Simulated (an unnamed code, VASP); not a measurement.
# GaN in VASP and in the unnamed code

```
Ga N
1.0
     4.50700    0.00000    0.00000
     0.00000    2.25350   -2.25350
     0.00000    7.82116    7.82116
Ga N
6 6
Direct
  0.00000 0.00000 0.79234
  0.50000 0.50000 0.07202
  0.00000 0.00000 0.21608
  0.50000 0.50000 0.36015
  0.00000 0.00000 0.50421
  0.50000 0.50000 0.64827
  0.75000 0.00000 0.36015
  0.25000 0.50000 0.50421
  0.75000 0.00000 0.64827
  0.25000 0.50000 0.79234
  0.75000 0.00000 0.07202
  0.25000 0.50000 0.21608
```

Alike in both runs: task single point; functional r2SCAN; k mesh 6 × 8 × 3; occupations gaussian, width 0.05 eV; no spin polarisation.

|  | VASP | unnamed code |
| --- | --- | --- |
| version | VASP 6.6.1 | unnamed code |
| potentials or method | VASP PAW PBE potentials, release 64 (Ga_d, N), cutoff 520 eV | scalar-relativistic, plane waves, PAW |
| valence electrons in the cell | 108 | 108 |

VASP gave:

| Property | Result |
| --- | --- |
| gap on the k mesh at the Fermi level (eV) | 1.02 |
| least direct gap on the mesh (eV) | 1.02 |
| pressure (GPa) | -4.9 |
| traceless stress, the component that is largest in VASP (GPa) | -1.64 |
| rms of the force components (eV/Å) | 0.688 |

Q: What did the unnamed code give for the same quantities?

A: gap on the k mesh at the Fermi level (eV): 1.03; least direct gap on the mesh (eV): 1.03; pressure (GPa): -5.7; traceless stress, the component that is largest in VASP (GPa): -1.53; rms of the force components (eV/Å): 0.695.

VASP's potentials were made for PBE, not for r2SCAN. Atom by atom the forces differ by 0.020 eV/Å (rms over components).

Cost of the runs:

|  | VASP | unnamed code |
| --- | --- | --- |
| wall time | not given | 18 s |
| run on | 1 core | 2 threads |
| processor | Intel Xeon 8259CL | Intel Xeon 6975P-C (Granite Rapids) |
| launch command | `mpirun -np 1 vasp_std > vasp.out` | `dft run input.yaml --threads 2 --pin off --max-ram 5120MiB --backend cpu --events-out ev --progress --plain --runs-dir out` |

Each time is that of a single run on a host shared with other jobs, which can slow it. A run may also have computed things that aren't shown. The unnamed code was a development build. These times show the scale of the cost.
